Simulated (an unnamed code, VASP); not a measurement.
## One calculation of PbS, two programs

Contents of INCAR:

```
SYSTEM = PbS
PREC     = Accurate       ! precision mode
ENCUT    = 500            ! plane-wave cutoff, eV
EDIFF    = 1E-6           ! SCF threshold, eV
ISMEAR   = 0              ! smearing method
SIGMA    = 0.1            ! smearing width, eV
LREAL    = .FALSE.        ! projectors in reciprocal space
LASPH    = .TRUE.         ! aspherical terms in the spheres
NELM     = 120            ! most SCF steps
ALGO     = Normal         ! electronic algorithm
ISIF     = 2              ! what is computed and relaxed
LWAVE    = .FALSE.        ! write WAVECAR
LCHARG   = .FALSE.        ! write CHGCAR
GGA      = RP             ! functional
NBANDS   = 17             ! bands
GGA_COMPAT= .FALSE.
```

File KPOINTS:

```
Automatic mesh
0
G
  6 6 6
  0 0 0
```

File POSCAR:

```
PbS
1.0
    2.1126617058      1.2197458045      3.4519162518
   -2.1126617058      1.2197458045      3.4519162518
    0.0000000000     -2.4394916091      3.4519162518
Pb S
1 1
Direct
    0.9805657800      0.9805657800      0.9805657800
    0.4750355500      0.4750355500      0.4750355500
```

Input for the unnamed code:

```yaml
crystal:
  lattice:
    - [2.1126617058, 1.2197458045, 3.4519162518]
    - [-2.1126617058, 1.2197458045, 3.4519162518]
    - [0.0, -2.4394916091, 3.4519162518]
  atoms:
    - { symbol: Pb, position: [0.98056578, 0.98056578, 0.98056578] }
    - { symbol: S, position: [0.47503555, 0.47503555, 0.47503555] }
basis:
  ecutwfc: 420
kpoints:
  mp_grid: { grid: [6, 6, 6] }
hamiltonian:
  xc: rpbe
scf:
  occupations: { method: gaussian, width: 0.1 }
  max_iter: 58
output:
  forces: true
  stress: true
  eigenvalues: true
```

Alike in both runs: task single point; functional RPBE; k mesh 6 × 6 × 6; occupations gaussian, width 0.1 eV; no spin polarisation.

```csv
,VASP,unnamed code
version,VASP 6.6.1,unnamed code
potentials or method,"VASP PAW PBE potentials, release 64 (Pb_d, S)","scalar-relativistic, plane waves, PAW"
plane-wave cutoff (eV),500,420
valence electrons in the cell,20,20
```

|  | VASP | unnamed code | unnamed code less VASP |
| --- | --- | --- | --- |
| gap on the k mesh at the Fermi level (eV) | 0.56 | 0.55 | -0.006 |
| least direct gap on the mesh (eV) | 0.56 | 0.55 | -0.006 |
| pressure (GPa) | 2.7 | 2.8 | +0.09 |
| rms of the force components (eV/Å) | 0.011 | 0.011 | -0.0004 |

VASP's potentials were made for PBE, not for RPBE. Atom by atom the forces differ by 0.000 eV/Å (rms over components).

Neither program's run includes spin-orbit coupling.

Cost of the runs:

- unnamed code: 5 s of wall time on 1 thread (processor not recorded), started by `dft run input.yaml --threads 1 --pin off --max-ram 1331MiB --backend cpu --events-out ev --progress --plain --runs-dir out`.

Each run was timed once on a shared host, so it is rough. A time includes anything else that the run computed. The unnamed code was a development build. These times show the scale of the cost.
